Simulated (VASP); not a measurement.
# LiCl (R-3m) in VASP: notebook

LiCl is run at these levels: PBE; tasks: single point, relaxation of cell and atoms.

All numbers are computed with VASP 6.6.1; they aren't measurements. Logs are shortened: lines on timing, memory, paths and dates and some standing lists are left out, and cuts for length are marked.

## 1. The cell of the first run

Symmetry: R-3m, No. 166, trigonal system. The conventional cell has a = 4.051 Å, b = 4.051 Å, c = 20.264 Å, α = 90.00°, β = 90.00°, γ = 120.00°. Li (site symmetry 3m) has 4 Cl at 2.37 to 2.45 Å and 3 Li at 3.13 Å within 3.2 Å. Cl (site symmetry 3m) has 4 Li at 2.37 to 2.45 Å within 3.1 Å.

## 2. Single point, PBE (atoms taken out)

File INCAR:

```
SYSTEM = LiCl
PREC     = Accurate       ! precision mode
ENCUT    = 520            ! plane-wave cutoff, eV
EDIFF    = 1E-6           ! SCF threshold, eV
ISMEAR   = 0              ! smearing method
SIGMA    = 0.1            ! smearing width, eV
LREAL    = .FALSE.        ! projectors in reciprocal space
LASPH    = .TRUE.         ! aspherical terms in the spheres
NELM     = 80             ! most SCF steps
ALGO     = Normal         ! electronic algorithm
ISIF     = 2              ! what is computed and relaxed
LWAVE    = .FALSE.        ! write WAVECAR
LCHARG   = .FALSE.        ! write CHGCAR
GGA      = PE             ! functional
NBANDS   = 18             ! bands
```

File KPOINTS:

```
Automatic mesh
0
G
  6 6 6
  0 0 0
```

File POSCAR:

```
LiCl
1.0
    2.0252686721      1.1692894130      6.7545642670
   -2.0252686721      1.1692894130      6.7545642670
    0.0000000000     -2.3385788261      6.7545642670
Li Cl
2 2
Direct
    0.8847969132      0.8847969132      0.8847969132
    0.1152030868      0.1152030868      0.1152030868
    0.2358772798      0.2358772798      0.2358772798
    0.7641227202      0.7641227202      0.7641227202
```

Potentials or basis: VASP PAW PBE potentials, release 64 (Li_sv, Cl).

Launch:

```console
$ cat potpaw_PBE.64/Li_sv/POTCAR potpaw_PBE.64/Cl/POTCAR > POTCAR
$ mpirun -np 1 vasp_std > vasp.out
```

OUTCAR:

```text
SYSTEM = LiCl
   PREC = Accurate
   ENCUT = 520
   EDIFF = 1E-6
   ISMEAR = 0
   LREAL = .FALSE.
   LASPH = .TRUE.
   NELM = 80
   ISIF = 2
   GGA = PE

 ion  position               nearest neighbor table
   1  0.885  0.885  0.885-   3 2.37   3 2.37   3 2.37   4 2.45
   2  0.115  0.115  0.115-   4 2.37   4 2.37   4 2.37   3 2.45
   3  0.236  0.236  0.236-   1 2.37   1 2.37   1 2.37   2 2.45
   4  0.764  0.764  0.764-   2 2.37   2 2.37   2 2.37   1 2.45

  LATTYP: Found a trigonal (rhomboedric) cell.
 ALAT       =     7.1479430162
 COS(alpha) =     0.8394415665

  Lattice vectors:

 A1 = (   2.0252686721,   1.1692894130,   6.7545642670)
 A2 = (  -2.0252686721,   1.1692894130,   6.7545642670)
 A3 = (   0.0000000000,  -2.3385788261,   6.7545642670)

Analysis of symmetry for initial positions (statically):
=====================================================================
 Subroutine PRICEL returns:
 Original cell was already a primitive cell.

 Routine SETGRP: Setting up the symmetry group for a
 trigonal (rhombohedral) supercell.

 Subroutine GETGRP returns: Found 12 space group operations
 (whereof 12 operations were pure point group operations)
 out of a pool of 12 trial point group operations.

The static configuration has the point symmetry D_3d.

Analysis of symmetry for dynamics (positions and initial velocities):
=====================================================================
 Subroutine PRICEL returns:
 Original cell was already a primitive cell.

 Routine SETGRP: Setting up the symmetry group for a
 trigonal (rhombohedral) supercell.

 Subroutine GETGRP returns: Found 12 space group operations
 (whereof 12 operations were pure point group operations)
 out of a pool of 12 trial point group operations.

The dynamic configuration has the point symmetry D_3d.

 Subroutine INISYM returns: Found 12 space group operations
 (whereof 12 operations are pure point group operations),
 and found     1 'primitive' translations

----------------------------------------------------------------------------------------

                                     Primitive cell

  volume of cell :      95.9739

  direct lattice vectors                    reciprocal lattice vectors
     2.025268672  1.169289413  6.754564267     0.246880825  0.142536711  0.049349347
    -2.025268672  1.169289413  6.754564267    -0.246880825  0.142536711  0.049349347
     0.000000000 -2.338578826  6.754564267     0.000000000 -0.285073421  0.049349347

  length of vectors
     7.147943016  7.147943016  7.147943016     0.289313348  0.289313348  0.289313348

  position of ions in fractional coordinates (direct lattice)
     0.884796913  0.884796913  0.884796913
     0.115203087  0.115203087  0.115203087
     0.235877280  0.235877280  0.235877280
     0.764122720  0.764122720  0.764122720

  ion indices of the primitive-cell ions
   primitive index   ion index
                 1           1
                 2           2
                 3           3
                 4           4

----------------------------------------------------------------------------------------

 KPOINTS: Automatic mesh

Automatic generation of k-mesh.
 Grid dimensions read from file:
 generate k-points for:    6    6    6

 Generating k-lattice:

  Cartesian coordinates                     Fractional coordinates (reciprocal lattice)
     0.041146804  0.023756118  0.008224891     0.166666667  0.000000000 -0.000000000
    -0.041146804  0.023756118  0.008224891     0.000000000  0.166666667 -0.000000000
     0.000000000 -0.047512237  0.008224891    -0.000000000 -0.000000000  0.166666667

  Length of vectors
     0.048218891  0.048218891  0.048218891

  Shift w.r.t. Gamma in fractional coordinates (k-lattice)
     0.000000000  0.000000000  0.000000000

 Subroutine IBZKPT returns following result:
 ===========================================

 Found     32 irreducible k-points:

 Following reciprocal coordinates:
            Coordinates               Weight
  0.000000  0.000000  0.000000      1.000000
  0.166667 -0.000000 -0.000000      6.000000
  0.333333  0.000000 -0.000000      6.000000
  0.500000  0.000000  0.000000      3.000000
  0.166667  0.166667 -0.000000      6.000000
  0.333333  0.166667 -0.000000     12.000000
[... 16 lines left out ...]
  0.500000  0.500000  0.166667      6.000000
 -0.333333  0.500000  0.166667     12.000000
 [... further k-points ...]
   k-points           NKPTS =     32   k-points in BZ     NKDIM =     32   number of bands    NBANDS=     18
   number of dos      NEDOS =    301   number of ions     NIONS =      4
   total plane-waves  NPLWV = 157464
   dimension x,y,z NGX =    54 NGY =   54 NGZ =   54
   dimension x,y,z NGXF=   108 NGYF=  108 NGZF=  108
   ions per type =               2   2
   NGX,Y,Z   is equivalent  to a cutoff of  12.56, 12.56, 12.56 a.u.
   NGXF,Y,Z  is equivalent  to a cutoff of  25.12, 25.12, 25.12 a.u.
 SYSTEM =  LiCl
   PREC   = accura    normal or accurate (medium, high low for compatibility)
   ISTART =      0    job   : 0-new  1-cont  2-samecut
   ICHARG =      2    charge: 1-file 2-atom 10-const
   ISPIN  =      1    spin polarized calculation?
   LNONCOLLINEAR =      F non collinear calculations
   LSORBIT =      F    spin-orbit coupling
   LASPH  =      T    aspherical Exc in radial PAW
   ENCUT  =  520.0 eV  38.22 Ry    6.18 a.u.  13.29 13.29 13.29*2*pi/ulx,y,z
   NELM   =     80;   NELMIN=  2; NELMDL= -5     # of ELM steps
   EDIFF  = 0.1E-05   stopping-criterion for ELM
   LREAL  =      F    real-space projection
   EDIFFG = 0.1E-04   stopping-criterion for IOM
   NSW    =      0    number of steps for IOM
   IBRION =     -1    ionic relax: 0-MD 1-quasi-New 2-CG
   NFREE  =      0    steps in history (QN), initial steepest desc. (CG)
   ISIF   =      2    stress and relaxation
   ISYM   =      2    0-nonsym 1-usesym 2-fastsym
   POTIM  = 0.5000    time-step for ionic-motion
   TEBEG  =    0.0;   TEEND  =   0.0 temperature during run
   PSTRESS=    0.0 pullay stress
   NELECT =      20.0000    total number of electrons
   NUPDOWN=      -1.0000    fix difference up-down
   EMIN   =  10.00;   EMAX   =-10.00  energy-range for DOS
   EFERMI =   0.00;   METHOD = LEGACY
   ISMEAR =     0;   SIGMA  =   0.10  broadening in eV -4-tet -1-fermi 0-gaus
   EFERMI_NEDOS =   21; number of points for ismear=-14 and -15
   IALGO  =     38    algorithm
   IMIX   =      4    mixing-type and parameters
     AMIX     =   0.40;   BMIX     =  1.00
     AMIX_MAG =   1.60;   BMIX_MAG =  1.00
  volume/ion in A,a.u.               =      23.99       161.92
  Fermi-wavevector in a.u.,A,eV,Ry     =   0.970585  1.834140 12.817178  0.942036
  Thomas-Fermi vector in A             =   2.100733
   LORBIT       =      0    0 simple, 1 ext, 2 COOP (PROOUT), +10 PAW based schemes
   GGA     = PE    functional components
   LHFCALC =     F    Hartree Fock is set to
   AEXX    =    0.0000 exact exchange contribution
   IVDW    =     0    specifies the selected vdW correction
   LEPSILON=     F    determine dielectric tensor
   LRPA    =     F    only Hartree local field effects (RPA)
 non-spin polarized calculation
 Gauss-broadening in eV      SIGMA  =   0.10
  energy-cutoff  :      520.00
  volume of cell :       95.97
 maximum number of plane-waves:      2612
 NGX is ok and might be reduce to    54

 number of electron      19.9999997 magnetization

 Free energy of the ion-electron system (eV)
  ---------------------------------------------------
  ext. energy  EPLUGINS =         0.00000000
  ---------------------------------------------------
  free energy    TOTEN  =       -14.72202416 eV

  energy without entropy =      -14.72202416  energy(sigma->0) =      -14.72202416

 E-fermi :  -1.5412     XC(G=0):  -6.9627

 val. band max:       -2.0164693465   @ k =   0.0000   0.0000   0.0000
 cond. band min:       3.7324648590   @ k =   0.0000   0.0000   0.0000
 fundamental gap:      5.7489342055
 Fermi energy:        -1.5412299057

 k-point     1 :       0.0000    0.0000    0.0000
  band No.  band energies     occupation
      1     -45.0898      2.00000
      2     -45.0818      2.00000
      3     -14.7494      2.00000
      4     -14.4254      2.00000
      5      -3.8309      2.00000
      6      -2.6822      2.00000
[... 10 lines left out ...]
     17       7.8475      0.00000
     18       8.8925      0.00000

 k-point     2 :       0.1667   -0.0000   -0.0000
  band No.  band energies     occupation
      1     -45.0892      2.00000
      2     -45.0822      2.00000
      3     -14.7045      2.00000
      4     -14.4191      2.00000
      5      -3.6978      2.00000
      6      -3.0050      2.00000
[... 10 lines left out ...]
     17       8.5025      0.00000
     18       9.1015      0.00000

 k-point     3 :       0.3333    0.0000   -0.0000
  band No.  band energies     occupation
      1     -45.0877      2.00000
      2     -45.0830      2.00000
      3     -14.5997      2.00000
      4     -14.4189      2.00000
      5      -3.6183      2.00000
      6      -3.3934      2.00000
[... 10 lines left out ...]
     17       9.2113      0.00000
     18       9.6656      0.00000

 k-point     4 :       0.5000    0.0000    0.0000
  band No.  band energies     occupation
      1     -45.0865      2.00000
      2     -45.0838      2.00000
      3     -14.5252      2.00000
      4     -14.4396      2.00000
      5      -3.8399      2.00000
      6      -3.4967      2.00000
[... 10 lines left out ...]
     17       9.0764      0.00000
     18      10.0155      0.00000

 k-point     5 :       0.1667    0.1667   -0.0000
  band No.  band energies     occupation
      1     -45.0892      2.00000
      2     -45.0821      2.00000
      3     -14.7029      2.00000
      4     -14.4208      2.00000
      5      -3.6851      2.00000
      6      -3.0185      2.00000
[... 10 lines left out ...]
     17       8.4188      0.00000
     18       8.8973      0.00000

 k-point     6 :       0.3333    0.1667   -0.0000
  band No.  band energies     occupation
      1     -45.0881      2.00000
      2     -45.0827      2.00000
      3     -14.6273      2.00000
      4     -14.4180      2.00000
      5      -3.5393      2.00000
      6      -3.3137      2.00000
[... 10 lines left out ...]
     17       8.9677      0.00000
     18       9.2855      0.00000

 k-point     7 :       0.5000    0.1667   -0.0000
  band No.  band energies     occupation
      1     -45.0865      2.00000
      2     -45.0838      2.00000
      3     -14.5294      2.00000
      4     -14.4351      2.00000
      5      -3.7849      2.00000
      6      -3.4506      2.00000
[... 10 lines left out ...]
     17       9.1585      0.00000
     18      10.0504      0.00000

 k-point     8 :      -0.3333    0.1667    0.0000
  band No.  band energies     occupation
      1     -45.0865      2.00000
      2     -45.0838      2.00000
      3     -14.5336      2.00000
      4     -14.4307      2.00000
      5      -3.7773      2.00000
      6      -3.4321      2.00000
[... 10 lines left out ...]
     17       9.2339      0.00000
     18      10.0248      0.00000
[... 229 lines left out ...]
     17       8.3803      0.00000
     18       8.6175      0.00000

 k-point    20 :       0.5000    0.3333    0.1667
  band No.  band energies     occupation
      1     -45.0881      2.00000
      2     -45.0828      2.00000
      3     -14.6188      2.00000
      4     -14.4273      2.00000
      5      -3.5354      2.00000
      6      -3.3653      2.00000
[... 10 lines left out ...]
     17       9.0438      0.00000
     18       9.3021      0.00000

 k-point    21 :      -0.3333    0.3333    0.1667
  band No.  band energies     occupation
      1     -45.0865      2.00000
      2     -45.0838      2.00000
      3     -14.5270      2.00000
      4     -14.4376      2.00000
      5      -3.8196      2.00000
      6      -3.4982      2.00000
[... 10 lines left out ...]
     17       9.3387      0.00000
     18       9.9450      0.00000

 k-point    22 :      -0.1667    0.3333    0.1667
  band No.  band energies     occupation
      1     -45.0865      2.00000
      2     -45.0838      2.00000
      3     -14.5354      2.00000
      4     -14.4287      2.00000
      5      -3.8048      2.00000
      6      -3.4701      2.00000
[... 10 lines left out ...]
     17       9.5464      0.00000
     18       9.8397      0.00000

 k-point    23 :       0.5000    0.5000    0.1667
  band No.  band energies     occupation
      1     -45.0876      2.00000
      2     -45.0830      2.00000
      3     -14.5917      2.00000
      4     -14.4275      2.00000
      5      -3.6919      2.00000
      6      -3.4795      2.00000
[... 10 lines left out ...]
     17       9.2875      0.00000
     18      10.0525      0.00000

 k-point    24 :      -0.3333    0.5000    0.1667
  band No.  band energies     occupation
      1     -45.0865      2.00000
      2     -45.0838      2.00000
      3     -14.5290      2.00000
      4     -14.4354      2.00000
      5      -3.8446      2.00000
      6      -3.5229      2.00000
[... 10 lines left out ...]
     17       9.5776      0.00000
     18       9.9003      0.00000

 [... further k-points ...]

------------------------ aborting loop because EDIFF is reached ----------------------------------------

  FORCE on cell =-STRESS in cart. coord.  units (eV):
  Direction    XX          YY          ZZ          XY          YZ          ZX
  --------------------------------------------------------------------------------------
  -------------------------------------------------------------------------------------
  Total       -0.0797339     -0.0797339      0.1806794      0.0000000     -0.0000000      0.0000000
  in kB       -1.3310689     -1.3310689      3.0162405      0.0000000     -0.0000000      0.0000000
  external PRESSURE =       0.1180342 kB  Pullay stress =       0.0000000 kB

 VOLUME and BASIS-vectors are now :
 -----------------------------------------------------------------------------
  energy-cutoff  :      520.00
  volume of cell :       95.97
      direct lattice vectors                 reciprocal lattice vectors
     2.025268672  1.169289413  6.754564267     0.246880825  0.142536711  0.049349347
    -2.025268672  1.169289413  6.754564267    -0.246880825  0.142536711  0.049349347
     0.000000000 -2.338578826  6.754564267     0.000000000 -0.285073421  0.049349347

 POSITION                                       TOTAL-FORCE (eV/Angst)
 -----------------------------------------------------------------------------------
      0.00000     -0.00000     17.92925         0.000000     -0.000000      0.030978
      0.00000     -0.00000      2.33444         0.000000      0.000000     -0.030978
      0.00000     -0.00000      4.77974         0.000000     -0.000000      0.036989
      0.00000     -0.00000     15.48395         0.000000      0.000000     -0.036989
 -----------------------------------------------------------------------------------
    total drift:                               -0.000000      0.000000     -0.000000

  FREE ENERGIE OF THE ION-ELECTRON SYSTEM (eV)
  ---------------------------------------------------
  free  energy   TOTEN  =       -14.7220241631 eV

  energy  without entropy=      -14.7220241631  energy(sigma->0) =      -14.72202416
```

Run time: 64 s. Hardware: 1 thread of Intel Xeon 6975P-C (Granite Rapids), shared host; peak memory 0.38 GiB.

What came out:

```yaml
Free_energy: -14.7220 eV
Largest_force: 0.037 eV/Å
Band_gap_on_the_k_mesh: 5.75 eV
```

Forces in eV/Å, atoms in the order of the input:
```
Li   0.000  0.000  0.031
Li   0.000  0.000 -0.031
Cl   0.000  0.000  0.037
Cl   0.000  0.000 -0.037
```

Levels at points of the mesh, in eV from the valence-band top:
```tsv
k point	band 6	band 7	band 8	band 9	band 10	band 11	band 12	band 13	band 14	band 15
(0.00, 0.00, 0.00)	-0.67	-0.67	-0.29	-0.29	0.00	5.75	8.28	9.48	9.48	9.79
(0.50, 0.00, 0.00)	-1.48	-1.11	-0.80	-0.57	-0.43	7.46	8.34	9.15	9.76	10.89
(0.50, 0.50, 0.00)	-1.57	-1.15	-0.70	-0.52	-0.23	6.83	8.07	8.97	10.07	10.68
(0.50, 0.50, 0.50)	-0.65	-0.65	-0.42	-0.31	-0.31	6.85	7.01	9.59	9.59	9.95
```

Caveat: the cell differs from its parent crystal (atoms taken out); the cutoff is under 1.25 times the usual one of these potentials, so pressure, stress and relaxed cells hold a basis-set (Pulay) error.

(Part 1 of 2 ends here.)
